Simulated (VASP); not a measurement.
Mg: single point with LDA

The system is Mg.

```
Mg
1.0
    -0.04489    2.22181    2.22181
     2.22181   -0.04489    2.22181
     2.22181    2.22181   -0.04489
Mg
1
Direct
  0.00000 0.00000 0.00000
```

This cell differs from its parent crystal: equal xy, yz and zx shear strains of -2 %.

```
Program                : VASP 6.6.1
Task                   : single point
Functional             : LDA
Potentials or basis    : VASP PAW LDA potentials, release 64 (Mg)
Cutoff                 : 520 eV
k mesh                 : 16 × 16 × 16
Occupations            : fermi-dirac, width 0.03 eV
Spin                   : no spin polarisation
Dipole correction      : no
Further INCAR settings : ALGO = Normal; EDIFF = 1e-07; NBANDS = 7
```

```yaml
Pressure: -1.6 GPa
Band_gap_on_the_k_mesh: zero (bands 1 and 2 overlap by 2.82 eV)
```

Stress tensor (GPa, compression positive):
```
-1.62  0.39  0.39
 0.39 -1.62  0.39
 0.39  0.39 -1.62
```

Levels at points of the mesh, in eV from the Fermi level:
```
           k point  band 1  band 2  band 3  band 4
(0.00, 0.00, 0.00)   -6.96   12.15   12.15   12.93
(0.50, 0.00, 0.00)   -1.73   -1.40   11.18   11.71
(0.50, 0.50, 0.00)   -0.20    0.82    6.15    6.68
(0.50, 0.50, 0.50)   -1.52   -1.02   11.06   11.06
```

It took 23 s on 1 thread of Intel Xeon 8481C, on a shared host, peak memory 0.18 GiB.

Caveat: the cell differs from its parent crystal (equal xy, yz and zx shear strains of -2 %).
